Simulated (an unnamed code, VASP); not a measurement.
Ta: VASP beside the unnamed code

The input INCAR:

```
  PREC = Accurate
  ENCUT = 520
  EDIFF = 1E-6
  ISMEAR = 0
  SIGMA = 0.1
  LREAL = F
  LASPH = T
  NELM = 80
  ALGO = Fast
  ISIF = 2
  LWAVE = F
  LCHARG = T
  GGA = PE
  LELF = T
  LVHAR = T
  NBANDS = 18
```

The input KPOINTS:

```
regular mesh
0
Gamma
  6 6 4
```

File POSCAR:

```
Ta
1.0
    1.7137446454     -2.3860997252      0.0000000000
    1.7137446454      2.3860997252      0.0000000000
    0.0000000000      0.0000000000      4.7930437401
Ta
2
Direct
    0.0000000000      0.5000000000      0.2645313067
    0.5000000000      0.0000000000      0.7354686933
```

Input for the unnamed code:

```yaml
crystal:
  lattice:
    - [1.7137446454, -2.3860997252, 0.0]
    - [1.7137446454, 2.3860997252, 0.0]
    - [0.0, 0.0, 4.7930437401]
  atoms:
    - { symbol: Ta, position: [0.0, 0.5, 0.2645313067] }
    - { symbol: Ta, position: [0.5, 0.0, 0.7354686933] }
basis:
  ecutwfc: 420
kpoints:
  mp_grid: { grid: [6, 6, 4] }
hamiltonian:
  xc: pbe
scf:
  occupations: { method: gaussian, width: 0.1 }
output:
  forces: true
  stress: true
  eigenvalues: true
```

Alike in both runs: task single point; functional PBE; k mesh 6 × 6 × 4; occupations gaussian, width 0.1 eV; no spin polarisation.

|  | VASP | unnamed code |
| --- | --- | --- |
| version | VASP 6.6.1 | unnamed code |
| potentials or method | VASP PAW PBE potentials, release 64 (Ta_pv), cutoff 520 eV | scalar-relativistic, plane waves, PAW |
| valence electrons in the cell | 22 | 26 |

```tsv
	VASP	unnamed code	unnamed code less VASP
gap on the k mesh at the Fermi level (eV)	none	none	-
pressure (GPa)	-9.9	-9.9	-0.03
traceless stress, the component that is largest in VASP (GPa)	-1.15	-1.15	-0.003
rms of the force components (eV/Å)	0.304	0.305	+0.0016
```

Atom by atom the forces differ by 0.002 eV/Å (rms over components). A gap of «none» marks a metal or a gap that the smearing closes. The functional is the same, so the differences come from potentials, cutoffs and numerics. VASP's potentials hold 22 valence electrons a cell and the unnamed code's 26, so a difference there can come from the potentials and not from the codes.

The k mesh is coarse, so the values compare programs but aren't converged. Spin-orbit coupling is off throughout.

Run times:

|  | VASP | unnamed code |
| --- | --- | --- |
| wall time | not given | 0.95 s |
| run on | 1 core | 2 threads |
| processor | Intel Xeon 6975P-C (Granite Rapids) | Arm Neoverse V1 |
| launch command | `mpirun -np 1 vasp_std > vasp.out` | `dft run input.yaml --threads 2 --pin off --max-ram 5120MiB --backend cpu --events-out ev --progress --plain --runs-dir out` |

Each time is that of a single run on a host shared with other jobs, which can slow it. A time includes anything else that the run computed. The unnamed code was a development build.
